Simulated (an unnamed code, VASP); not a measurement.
**One calculation of HfS2, two programs**

Contents of INCAR:

```
SYSTEM = HfS2
PREC     = Accurate       ! precision mode
ENCUT    = 400            ! plane-wave cutoff, eV
EDIFF    = 1E-6           ! SCF threshold, eV
ISMEAR   = 0              ! smearing method
SIGMA    = 0.04           ! smearing width, eV
LREAL    = .FALSE.        ! projectors in reciprocal space
LASPH    = .TRUE.         ! aspherical terms in the spheres
NELM     = 120            ! most SCF steps
ALGO     = Normal         ! electronic algorithm
ISIF     = 2              ! what is computed and relaxed
LWAVE    = .FALSE.        ! write WAVECAR
LCHARG   = .TRUE.         ! write CHGCAR
LDIPOL   = .TRUE.       
IDIPOL   = 3            
DIPOL    = 0.5 0.5 0.377
LELF     = .TRUE.         ! ELF
LVHAR    = .TRUE.       
LVACPOTAV= .TRUE.       
NBANDS   = 18             ! bands
GGA_COMPAT= .FALSE.      
NELMDL   = -8
```

File KPOINTS:

```
Automatic mesh
0
G
  12 12 1
  0 0 0
```

POSCAR

```
HfS2
1.0
    3.5855948459      0.0000000000      0.0000000000
   -1.7927974229      3.1052162243      0.0000000000
    0.0000000000      0.0000000000     23.7800000000
S Hf
2 1
Direct
    0.3333333333      0.6666666667      0.3166700697
    0.6666666667      0.3333333333      0.4368651670
    0.0000000000      0.0000000000      0.3767013920
```

Input for the unnamed code:

```yaml
crystal:
  lattice:
    - [3.5855948459, 0.0, 0.0]
    - [-1.7927974229, 3.1052162243, 0.0]
    - [0.0, 0.0, 23.78]
  atoms:
    - { symbol: S, position: [0.3333333333, 0.6666666667, 0.3166700697] }
    - { symbol: Hf, position: [0.0, 0.0, 0.376701392] }
    - { symbol: S, position: [0.6666666667, 0.3333333333, 0.436865167] }
basis:
  ecutwfc: 420
kpoints:
  mp_grid: { grid: [12, 12, 1] }
hamiltonian:
  xc: lda
  pseudopotentials: { kind: paw, paw: { folder: soft_1 } }
scf:
  occupations: { method: gaussian, width: 0.04 }
  n_extra_bands: 7
  max_iter: 160
output:
  forces: true
  eigenvalues: true
  write_density: true
  write_potential: true
  elf: true
  volumetric_format: npy
efield:
  axis: 3
  dipole_correction: true
```

Alike in both runs: task single point; functional LDA; k mesh 12 × 12 × 1; occupations gaussian, width 0.04 eV; no spin polarisation.

|  | VASP | unnamed code |
| --- | --- | --- |
| version | VASP 6.6.1 | unnamed code |
| potentials or method | VASP PAW LDA potentials, release 64 (S, Hf_pv) | scalar-relativistic, plane waves, PAW |
| plane-wave cutoff (eV) | 400 | 420 |
| valence electrons in the cell | 22 | 38 |

```csv
,VASP,unnamed code,unnamed code less VASP
gap on the k mesh at the Fermi level (eV),1.08,1.06,-0.021
least direct gap on the mesh (eV),1.89,1.87,-0.024
rms of the force components (eV/Å),0.024,0.013,-0.0117
```

The unnamed code warns that its potentials were made for another functional, while VASP's fit it. LDA's correlation is that of Perdew and Zunger in VASP and of Perdew and Wang (1992) in the unnamed code. VASP's potentials hold 22 valence electrons a cell and the unnamed code's 38, so a difference there can come from the potentials and not from the codes. The unnamed code's warnings: xc potential rough in thin density.

Spin-orbit coupling is off throughout.

How long it took:

- unnamed code: 13 s of wall time on 2 threads of an Intel Xeon Platinum 8259CL (Skylake/Cascade Lake), started by `dft run input.yaml --threads 2 --pin off --max-ram 5120MiB --backend cpu --events-out ev --progress --plain --runs-dir out`.

Each time is that of a single run on a shared host, so it is rough. A time includes anything else that the run computed. The unnamed code was a development build.
